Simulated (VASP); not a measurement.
NaH, 2 atoms in the cell. It takes space group Fm-3m (No. 225, cubic). The conventional cell has a = 4.795 Å, b = 4.795 Å, c = 4.795 Å, α = 90.00°, β = 90.00°, γ = 90.00°. Within 3.2 Å of Na (site symmetry m-3m) lie 6 H at 2.40 Å. H (site symmetry m-3m) has 6 Na at 2.40 Å within 3.2 Å. 

```yaml
Program: VASP 6.6.1
Task: single point
Functional: PBE
Potentials_or_basis: VASP PAW PBE potentials, release 64 (Na_pv, H)
Cutoff: 520 eV
k_mesh: 6 × 6 × 6
Occupations: gaussian, width 0.01 eV
Spin: no spin polarisation
Dipole_correction: no
Further_INCAR_settings: ALGO = Normal; EDIFF = 1e-07; NBANDS = 11
```

Potentials or basis: VASP PAW PBE potentials, release 64 (Na_pv, H).

Run with:

```console
$ cat potpaw_PBE.64/Na_pv/POTCAR potpaw_PBE.64/H/POTCAR > POTCAR
$ mpirun -np 1 vasp_std > vasp.out
```

Hardware: 1 thread of Intel(R) Xeon(R) Platinum 8488C (Sapphire Rapids), on a shared host.

Question: How long does it take, and how much memory?

Answer: Wall time 4 s on 1 thread of Intel(R) Xeon(R) Platinum 8488C (Sapphire Rapids), on a shared host, peak memory 0.14 GiB. Counts: scf iterations 13, k points 16.
